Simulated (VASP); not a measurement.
Crystal: ScAl3N4.

```
Sc Al N
1.0
     3.64742    0.00000    0.00000
     0.00000    3.64742    0.00000
     0.00000    0.00000    6.74316
Sc Al N
1 3 4
Direct
  0.00000 0.00000 0.50000
  0.00000 0.00000 0.00000
  0.50000 0.50000 0.65259
  0.50000 0.50000 0.34741
  0.00000 0.50000 0.82492
  0.50000 0.00000 0.82492
  0.00000 0.50000 0.17508
  0.50000 0.00000 0.17508
```

The cell was generated, and may not be a known phase.

| Item | Value |
| --- | --- |
| Program | VASP 6.6.1 |
| Task | relaxation of cell and atoms |
| Functional | PBE |
| Potentials or basis | VASP PAW PBE potentials, release 64 (Sc_sv, Al, N) |
| Cutoff | 600 eV |
| k mesh | 3 × 3 × 2 |
| Occupations | gaussian, width 0.15 eV |
| Spin | no spin polarisation |

At the start: pressure -1.2 GPa; volume 11.21 Å³/atom.

Problem. How do energy, volume and symmetry change on relaxing?

Solution. Over 15 steps the energy falls by 963.6 meV/atom and the volume is 10.34 Å³/atom (-7.8 %); space group P4/mmm (No. 123, to 0.1 Å) before and after.

Step by step:
| step | energy change (eV) | largest force (eV/Å) | pressure (GPa) | volume (Å³) |
| --- | --- | --- | --- | --- |
| 1 | 0.0000 | 10.6537 | -1.23 | 89.71 |
| 2 | -5.8376 | 1.1171 | -0.17 | 88.55 |
| 3 | -5.9417 | 0.7619 | 1.87 | 88.41 |
| 4 | -5.8690 | 0.5817 | 6.04 | 88.13 |
| 5 | -5.9593 | 0.5750 | 3.16 | 88.33 |
| 6 | -6.8571 | 0.8455 | -8.65 | 90.69 |
| 7 | -6.9124 | 0.9911 | -11.26 | 91.18 |
| 8 | -7.4024 | 1.0920 | 1.53 | 81.73 |
| 9 | -7.4152 | 1.1307 | -0.20 | 82.72 |
| 10 | -7.6307 | 0.3784 | 5.92 | 80.76 |
| 11 | -7.6325 | 0.3953 | 5.36 | 80.92 |
| 12 | -7.6905 | 0.1139 | -3.18 | 84.36 |
| 13 | -7.7029 | 0.1914 | -0.80 | 83.31 |
| 14 | -7.7078 | 0.0900 | -0.19 | 82.93 |
| 15 | -7.7084 | 0.0387 | 0.13 | 82.75 |

Final structure:
```yaml
crystal:
  lattice:
    - [3.74853, 0.00000, 0.00000]
    - [0.00000, 3.74853, 0.00000]
    - [0.00000, 0.00000, 5.88903]
  atoms:
    - { symbol: Sc, position: [0.00000, 0.00000, 0.50000] }
    - { symbol: Al, position: [0.00000, 0.00000, 0.00000] }
    - { symbol: Al, position: [0.50000, 0.50000, 0.75541] }
    - { symbol: Al, position: [0.50000, 0.50000, 0.24459] }
    - { symbol: N, position: [0.00000, 0.50000, 0.76478] }
    - { symbol: N, position: [0.50000, 0.00000, 0.76478] }
    - { symbol: N, position: [0.00000, 0.50000, 0.23522] }
    - { symbol: N, position: [0.50000, 0.00000, 0.23522] }
```

Caveat: the k points lie up to 0.56 Å⁻¹ apart in the final cell; the relaxation stopped at a loose force limit of 0.08 eV/Å, so its end isn't a converged minimum.

Time and hardware: the PBE cell relaxation behind this (8 atoms in its input) needed 4.4 min of wall time on one MPI rank of Intel Xeon 8481C. Command: `mpirun -np 1 vasp_std > vasp.out`. The host was shared with other jobs, which can slow a run.
